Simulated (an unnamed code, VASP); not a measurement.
Sc4BSb3 in VASP and in the unnamed code

The input INCAR:

```
PREC = Accurate
ENCUT = 500
EDIFF = 1E-6
ISMEAR = 0
SIGMA = 0.1
LREAL = F
LASPH = T
NELM = 200
ALGO = Normal
ISIF = 2
LWAVE = F
LCHARG = F
ISPIN = 2
MAGMOM = 1 1 1 1 0 0 0 0
LORBIT = 11
LMAXMIX = 4
GGA = PE
NBANDS = 45
GGA_COMPAT = F
```

File KPOINTS:

```
Automatic mesh
0
Gamma
  6 4 2
```

POSCAR

```
Sc4BSb3
1.0
    3.5843594740      0.0000000000      0.0000000000
    0.0000000000      4.1238857243      0.0000000000
    0.0000000000      0.0000000000     12.2952839984
Sc B Sb
4 1 3
Direct
    0.0000000000      0.0000000000      0.2924475817
    0.0000000000      0.5000000000      0.9007442364
    0.5000000000      0.5000000000      0.1340088275
    0.5000000000      0.0000000000      0.5659737519
    0.0000000000      0.0000000000      0.0990619632
    0.0000000000      0.5000000000      0.6644356042
    0.5000000000      0.5000000000      0.3825654507
    0.5000000000      0.0000000000      0.9607625744
```

Input for the unnamed code:

```yaml
crystal:
  lattice:
    - [3.584359474, 0.0, 0.0]
    - [0.0, 4.1238857243, 0.0]
    - [0.0, 0.0, 12.2952839984]
  atoms:
    - { symbol: Sc, position: [0.0, 0.0, 0.2924475817], spin: 1.0 }
    - { symbol: Sc, position: [0.0, 0.5, 0.9007442364], spin: 1.0 }
    - { symbol: Sc, position: [0.5, 0.5, 0.1340088275], spin: 1.0 }
    - { symbol: Sc, position: [0.5, 0.0, 0.5659737519], spin: 1.0 }
    - { symbol: B, position: [0.0, 0.0, 0.0990619632] }
    - { symbol: Sb, position: [0.0, 0.5, 0.6644356042] }
    - { symbol: Sb, position: [0.5, 0.5, 0.3825654507] }
    - { symbol: Sb, position: [0.5, 0.0, 0.9607625744] }
basis:
  ecutwfc: 420
kpoints:
  mp_grid: { grid: [6, 4, 2] }
hamiltonian:
  xc: pbe
scf:
  occupations: { method: gaussian, width: 0.1 }
  lower_state_search: "off"
output:
  forces: true
  stress: true
  eigenvalues: true
  populations: true
magnetization:
  spin_polarized: true
```

Change from the starting cell: species swapped into the Ca4GaSn3 type (Pmm2, No. 25).

Alike in both runs: task single point; functional PBE; k mesh 6 × 4 × 2; occupations gaussian, width 0.1 eV; collinear spin.

|  | VASP | unnamed code |
| --- | --- | --- |
| version | VASP 6.6.1 | unnamed code |
| potentials or method | VASP PAW PBE potentials, release 64 (Sc_sv, B, Sb) | scalar-relativistic, plane waves, PAW |
| plane-wave cutoff (eV) | 500 | 420 |
| valence electrons in the cell | 62 | 92 |

```tsv
	VASP	unnamed code	unnamed code less VASP
gap on the k mesh at the Fermi level (eV)	none	none	-
pressure (GPa)	0.3	0.1	-0.15
traceless stress, the component that is largest in VASP (GPa)	0.83	0.87	+0.033
rms of the force components (eV/Å)	0.044	0.047	+0.0037
net moment per atom (μB)	0.04	0.04	0.000
size of the moment on the site where the two differ most (μB)	0.08	0.05	-0.023
```

Site moments also hang on the region over which each program counts them. Atom by atom the forces differ by 0.007 eV/Å (rms over components). A gap of «none» marks a metal or a gap that the smearing closes. VASP's potentials hold 62 valence electrons a cell and the unnamed code's 92, so a difference there can come from the potentials and not from the codes. The unnamed code's warnings: seeded moment not kept.

The k mesh is coarse, so the values compare programs but aren't converged. Spin-orbit coupling is off throughout.

Time and hardware:

|  | VASP | unnamed code |
| --- | --- | --- |
| wall time | not given | 70 s |
| run on | 1 core | 1 thread |
| processor | Intel Xeon 8259CL | Intel Xeon Platinum 8488C (Sapphire Rapids) |
| launch command | `mpirun -np 1 vasp_std > vasp.out` | `dft run input.yaml --threads 1 --pin off --max-ram 2560MiB --backend cpu --events-out ev --progress --plain --runs-dir out` |

Each time is that of a single run on a shared host, so it is rough. A run may also have computed things that aren't shown. The unnamed code was a development build. These times show the scale of the cost.
